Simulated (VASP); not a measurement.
# Cd2SeS (an interface model) in VASP: further runs

The runs below take Cd2SeS (an interface model) through single point, with PBEsol.

Program: VASP 6.6.1. These are calculated values, not measurements. Logs are shortened: lines on timing, memory, paths and dates and some standing lists are left out, and cuts for length are marked.

### 1 The cell of the first run

The cell holds layers of an interface, 4 atoms: a = 4.302 Å, b = 4.302 Å, c = 6.747 Å, α = 90.00°, β = 90.00°, γ = 120.00°.

### 2 Single point, PBEsol

Input file INCAR:

```
SYSTEM = Cd2SeS
  PREC = Accurate
  ENCUT = 400
  EDIFF = 1E-6
  ISMEAR = -1
  SIGMA = 0.05
  LREAL = .False.
  LASPH = .True.
  NELM = 120
  ALGO = Normal
  ISIF = 2
  LWAVE = .False.
  LCHARG = .False.
  GGA = PS
  NBANDS = 26
  GGA_COMPAT = .False.
```

Input file KPOINTS:

```
regular mesh
0
Gamma
  4 4 2
  0 0 0
```

Input file POSCAR:

```
Cd2SeS
1.0
    4.3022250000      0.0000000000      0.0000000000
   -2.1511120000      3.7258360000      0.0000000000
    0.0000000000      0.0000000000      6.7469850000
Cd S Se
2 1 1
Direct
    0.6310520000      0.3071080000      0.4770560000
    0.3210410000      0.6424860000      0.9958820000
    0.3234340000      0.6605010000      0.3487000000
    0.6624770000      0.3250990000      0.8333030000
```

Potentials or basis: VASP PAW PBE potentials, release 64 (Cd, S, Se).

Launch:

```console
$ cat potpaw_PBE.64/Cd/POTCAR potpaw_PBE.64/S/POTCAR potpaw_PBE.64/Se/POTCAR > POTCAR
$ mpirun -np 1 vasp_std > vasp.out
```

OUTCAR:

```text
SYSTEM = Cd2SeS
   PREC = Accurate
   ENCUT = 400
   EDIFF = 1E-6
   ISMEAR = -1
   LREAL = .False.
   LASPH = .True.
   NELM = 120
   ISIF = 2
   GGA = PS

 ion  position               nearest neighbor table
   1  0.631  0.307  0.477-   4 2.41   3 2.56   3 2.61   3 2.72
   2  0.321  0.642  0.996-   3 2.38   4 2.69   4 2.69   4 2.77
   3  0.323  0.661  0.349-   2 2.38   1 2.56   1 2.61   1 2.72
   4  0.662  0.325  0.833-   1 2.41   2 2.69   2 2.69   2 2.77

  LATTYP: Found a hexagonal cell.
 ALAT       =     4.3022250000
 C/A-ratio  =     1.5682547984

  Lattice vectors:

 A1 = (   4.3022250000,   0.0000000000,   0.0000000000)
 A2 = (  -2.1511120000,   3.7258360000,   0.0000000000)
 A3 = (   0.0000000000,   0.0000000000,   6.7469850000)

Analysis of symmetry for initial positions (statically):
=====================================================================
 Subroutine PRICEL returns:
 Original cell was already a primitive cell.

 Routine SETGRP: Setting up the symmetry group for a
 hexagonal supercell.

 Subroutine GETGRP returns: Found  1 space group operations
 (whereof  1 operations were pure point group operations)
 out of a pool of 24 trial point group operations.

The static configuration has the point symmetry C_1 .

Analysis of symmetry for dynamics (positions and initial velocities):
=====================================================================
 Subroutine PRICEL returns:
 Original cell was already a primitive cell.

 Routine SETGRP: Setting up the symmetry group for a
 hexagonal supercell.

 Subroutine GETGRP returns: Found  1 space group operations
 (whereof  1 operations were pure point group operations)
 out of a pool of 24 trial point group operations.

The dynamic configuration has the point symmetry C_1 .

 Subroutine INISYM returns: Found  1 space group operations
 (whereof  1 operations are pure point group operations),
 and found     1 'primitive' translations

----------------------------------------------------------------------------------------

                                     Primitive cell

  volume of cell :     108.1500

  direct lattice vectors                    reciprocal lattice vectors
     4.302225000  0.000000000  0.000000000     0.232437866  0.134198039  0.000000000
    -2.151112000  3.725836000  0.000000000     0.000000000  0.268396140  0.000000000
     0.000000000  0.000000000  6.746985000     0.000000000  0.000000000  0.148214351

  length of vectors
     4.302225000  4.302224626  6.746985000     0.268396117  0.268396140  0.148214351

  position of ions in fractional coordinates (direct lattice)
     0.631052000  0.307108000  0.477056000
     0.321041000  0.642486000  0.995882000
     0.323434000  0.660501000  0.348700000
     0.662477000  0.325099000  0.833303000

  ion indices of the primitive-cell ions
   primitive index   ion index
                 1           1
                 2           2
                 3           3
                 4           4

----------------------------------------------------------------------------------------

 KPOINTS: regular mesh

Automatic generation of k-mesh.
 Grid dimensions read from file:
 generate k-points for:    4    4    2

 Generating k-lattice:

  Cartesian coordinates                     Fractional coordinates (reciprocal lattice)
     0.058109467  0.033549510  0.000000000     0.250000000  0.000000000  0.000000000
     0.000000000  0.067099035  0.000000000     0.000000000  0.250000000  0.000000000
     0.000000000  0.000000000  0.074107175     0.000000000  0.000000000  0.500000000

  Length of vectors
     0.067099029  0.067099035  0.074107175

  Shift w.r.t. Gamma in fractional coordinates (k-lattice)
     0.000000000  0.000000000  0.000000000

 Subroutine IBZKPT returns following result:
 ===========================================

 Found     20 irreducible k-points:

 Following reciprocal coordinates:
            Coordinates               Weight
  0.000000  0.000000  0.000000      1.000000
  0.250000 -0.000000  0.000000      2.000000
  0.000000  0.250000  0.000000      2.000000
 -0.250000  0.250000  0.000000      2.000000
  0.500000 -0.000000  0.000000      1.000000
  0.000000  0.500000  0.000000      1.000000
[... 12 lines left out ...]
 -0.250000  0.500000  0.500000      2.000000
  0.500000  0.250000  0.500000      2.000000
   k-points           NKPTS =     20   k-points in BZ     NKDIM =     20   number of bands    NBANDS=     26
   number of dos      NEDOS =    301   number of ions     NIONS =      4
   total plane-waves  NPLWV =  37632
   dimension x,y,z NGX =    28 NGY =   28 NGZ =   48
   dimension x,y,z NGXF=    56 NGYF=   56 NGZF=   96
   ions per type =               2   1   1
   NGX,Y,Z   is equivalent  to a cutoff of  10.82, 10.82, 11.83 a.u.
   NGXF,Y,Z  is equivalent  to a cutoff of  21.64, 21.64, 23.65 a.u.
 SYSTEM =  Cd2SeS
   PREC   = accura    normal or accurate (medium, high low for compatibility)
   ISTART =      0    job   : 0-new  1-cont  2-samecut
   ICHARG =      2    charge: 1-file 2-atom 10-const
   ISPIN  =      1    spin polarized calculation?
   LNONCOLLINEAR =      F non collinear calculations
   LSORBIT =      F    spin-orbit coupling
   LASPH  =      T    aspherical Exc in radial PAW
   ENCUT  =  400.0 eV  29.40 Ry    5.42 a.u.   7.02  7.02 11.00*2*pi/ulx,y,z
   NELM   =    120;   NELMIN=  2; NELMDL= -5     # of ELM steps
   EDIFF  = 0.1E-05   stopping-criterion for ELM
   LREAL  =      F    real-space projection
   EDIFFG = 0.1E-04   stopping-criterion for IOM
   NSW    =      0    number of steps for IOM
   IBRION =     -1    ionic relax: 0-MD 1-quasi-New 2-CG
   NFREE  =      0    steps in history (QN), initial steepest desc. (CG)
   ISIF   =      2    stress and relaxation
   ISYM   =      2    0-nonsym 1-usesym 2-fastsym
   POTIM  = 0.5000    time-step for ionic-motion
   TEBEG  =    0.0;   TEEND  =   0.0 temperature during run
   PSTRESS=    0.0 pullay stress
   NELECT =      36.0000    total number of electrons
   NUPDOWN=      -1.0000    fix difference up-down
   EMIN   =  10.00;   EMAX   =-10.00  energy-range for DOS
   EFERMI =   0.00;   METHOD = LEGACY
   ISMEAR =    -1;   SIGMA  =   0.05  broadening in eV -4-tet -1-fermi 0-gaus
   EFERMI_NEDOS =   21; number of points for ismear=-14 and -15
   IALGO  =     38    algorithm
   IMIX   =      4    mixing-type and parameters
     AMIX     =   0.40;   BMIX     =  1.00
     AMIX_MAG =   1.60;   BMIX_MAG =  1.00
  volume/ion in A,a.u.               =      27.04       182.46
  Fermi-wavevector in a.u.,A,eV,Ry     =   1.134576  2.144037 17.514262  1.287262
  Thomas-Fermi vector in A             =   2.271280
   LORBIT       =      0    0 simple, 1 ext, 2 COOP (PROOUT), +10 PAW based schemes
   GGA     = PS    functional components
   LHFCALC =     F    Hartree Fock is set to
   AEXX    =    0.0000 exact exchange contribution
   IVDW    =     0    specifies the selected vdW correction
   LEPSILON=     F    determine dielectric tensor
   LRPA    =     F    only Hartree local field effects (RPA)
 non-spin polarized calculation
  energy-cutoff  :      400.00
  volume of cell :      108.15
 maximum number of plane-waves:      1982
   NGX = 13   NGY = 13   NGZ = 23

 number of electron      36.0000000 magnetization

 Free energy of the ion-electron system (eV)
  ---------------------------------------------------
  ext. energy  EPLUGINS =         0.00000000
  ---------------------------------------------------
  free energy    TOTEN  =       -12.61265715 eV

  energy without entropy =      -12.61258690  energy(sigma->0) =      -12.61262202

 E-fermi :   1.2952     XC(G=0):  -9.1147

 val. band max:        0.9511692959   @ k =   0.0000   0.0000   0.0000
 cond. band min:       1.6230074386   @ k =   0.0000   0.0000   0.0000
 fundamental gap:      0.6718381427
 Fermi energy:         1.2952498215

 k-point     1 :       0.0000    0.0000    0.0000
  band No.  band energies     occupation
      1     -11.6246      2.00000
      2     -11.1516      2.00000
      3      -7.0988      2.00000
      4      -6.9678      2.00000
      5      -6.8958      2.00000
      6      -6.7564      2.00000
[... 18 lines left out ...]
     25       8.1322      0.00000
     26       8.7166      0.00000

 k-point     2 :       0.2500   -0.0000    0.0000
  band No.  band energies     occupation
      1     -11.4640      2.00000
      2     -11.1078      2.00000
      3      -7.0452      2.00000
      4      -6.9434      2.00000
      5      -6.8273      2.00000
      6      -6.7328      2.00000
[... 18 lines left out ...]
     25       8.8011      0.00000
     26       8.9643      0.00000

 k-point     3 :       0.0000    0.2500    0.0000
  band No.  band energies     occupation
      1     -11.4621      2.00000
      2     -11.1048      2.00000
      3      -7.0341      2.00000
      4      -6.9040      2.00000
      5      -6.8519      2.00000
      6      -6.7408      2.00000
[... 18 lines left out ...]
     25       8.7149      0.00000
     26       9.1010      0.00000

 k-point     4 :      -0.2500    0.2500    0.0000
  band No.  band energies     occupation
      1     -11.4608      2.00000
      2     -11.1058      2.00000
      3      -7.0384      2.00000
      4      -6.9080      2.00000
      5      -6.8340      2.00000
      6      -6.7501      2.00000
[... 18 lines left out ...]
     25       8.7276      0.00000
     26       9.0718      0.00000

 k-point     5 :       0.5000   -0.0000    0.0000
  band No.  band energies     occupation
      1     -11.2722      2.00000
      2     -11.0910      2.00000
      3      -6.9927      2.00000
      4      -6.9327      2.00000
      5      -6.8029      2.00000
      6      -6.7656      2.00000
[... 18 lines left out ...]
     25       9.0903      0.00000
     26      10.7294      0.00000

 k-point     6 :       0.0000    0.5000    0.0000
  band No.  band energies     occupation
      1     -11.2692      2.00000
      2     -11.0839      2.00000
      3      -6.9671      2.00000
      4      -6.8890      2.00000
      5      -6.7959      2.00000
      6      -6.7943      2.00000
[... 311 lines left out ...]
 k-point    17 :       0.5000    0.5000    0.5000
  band No.  band energies     occupation
      1     -11.2193      2.00000
      2     -11.1107      2.00000
      3      -6.9833      2.00000
      4      -6.8929      2.00000
      5      -6.8168      2.00000
      6      -6.7227      2.00000
[... 18 lines left out ...]
     25       8.8163      0.00000
     26       8.8869      0.00000

 k-point    18 :       0.2500    0.2500    0.5000
  band No.  band energies     occupation
      1     -11.2219      2.00000
      2     -11.1148      2.00000
      3      -6.9775      2.00000
      4      -6.8767      2.00000
      5      -6.8488      2.00000
      6      -6.7301      2.00000
[... 18 lines left out ...]
     25       8.5833      0.00000
     26       8.8159      0.00000

 k-point    19 :      -0.2500    0.5000    0.5000
  band No.  band energies     occupation
      1     -11.2217      2.00000
      2     -11.1102      2.00000
      3      -6.9695      2.00000
      4      -6.8744      2.00000
      5      -6.8265      2.00000
      6      -6.7305      2.00000
[... 18 lines left out ...]
     25       8.6796      0.00000
     26       8.8151      0.00000

 k-point    20 :       0.5000    0.2500    0.5000
  band No.  band energies     occupation
      1     -11.2205      2.00000
      2     -11.1161      2.00000
      3      -6.9746      2.00000
      4      -6.8975      2.00000
      5      -6.8385      2.00000
      6      -6.7122      2.00000
[... 18 lines left out ...]
     25       8.5670      0.00000
     26       8.8654      0.00000

------------------------ aborting loop because EDIFF is reached ----------------------------------------

  FORCE on cell =-STRESS in cart. coord.  units (eV):
  Direction    XX          YY          ZZ          XY          YZ          ZX
  --------------------------------------------------------------------------------------
  -------------------------------------------------------------------------------------
  Total       -2.2467521     -2.2052836      4.8703237     -0.0433130      0.4636056      0.2530343
  in kB      -33.2842783    -32.6699474     72.1509101     -0.6416553      6.8680379      3.7485505
  external PRESSURE =       2.0655614 kB  Pullay stress =       0.0000000 kB

 VOLUME and BASIS-vectors are now :
 -----------------------------------------------------------------------------
  energy-cutoff  :      400.00
  volume of cell :      108.15
      direct lattice vectors                 reciprocal lattice vectors
     4.302225000  0.000000000  0.000000000     0.232437866  0.134198039  0.000000000
    -2.151112000  3.725836000  0.000000000     0.000000000  0.268396140  0.000000000
     0.000000000  0.000000000  6.746985000     0.000000000  0.000000000  0.148214351

 POSITION                                       TOTAL-FORCE (eV/Angst)
 -----------------------------------------------------------------------------------
      2.05430      1.14423      3.21869         0.079059      0.184212     -1.673871
     -0.00087      2.39380      6.71920         0.029804      0.155441     -1.125386
     -0.02933      2.46092      2.35267        -0.142760     -0.218918      0.802654
      2.15080      1.21127      5.62228         0.033897     -0.120735      1.996602
 -----------------------------------------------------------------------------------
    total drift:                               -0.000483     -0.000018      0.000841

  FREE ENERGIE OF THE ION-ELECTRON SYSTEM (eV)
  ---------------------------------------------------
  free  energy   TOTEN  =       -12.6126571485 eV

  energy  without entropy=      -12.6125868981  energy(sigma->0) =      -12.61262202
```

It took 36 s on 1 thread of Intel Xeon Platinum 8375C at 2.90GHz (Ice Lake), shared host; peak memory 0.2 GiB.

Results:

```
Free energy            : -12.6127 eV
Pressure               : 0.2 GPa
Largest force          : 2.001 eV/Å
Band gap on the k mesh : 0.67 eV, direct
```

Forces on the atoms (eV/Å):
```
Cd   0.079  0.184 -1.674
Cd   0.030  0.155 -1.125
S   -0.143 -0.219  0.803
Se   0.034 -0.121  1.997
```

Caveat: the k points lie up to 0.47 Å⁻¹ apart; the PAW data sets were made with another functional, which shifts forces and pressure a little.

(Part 1 of 2 ends here.)
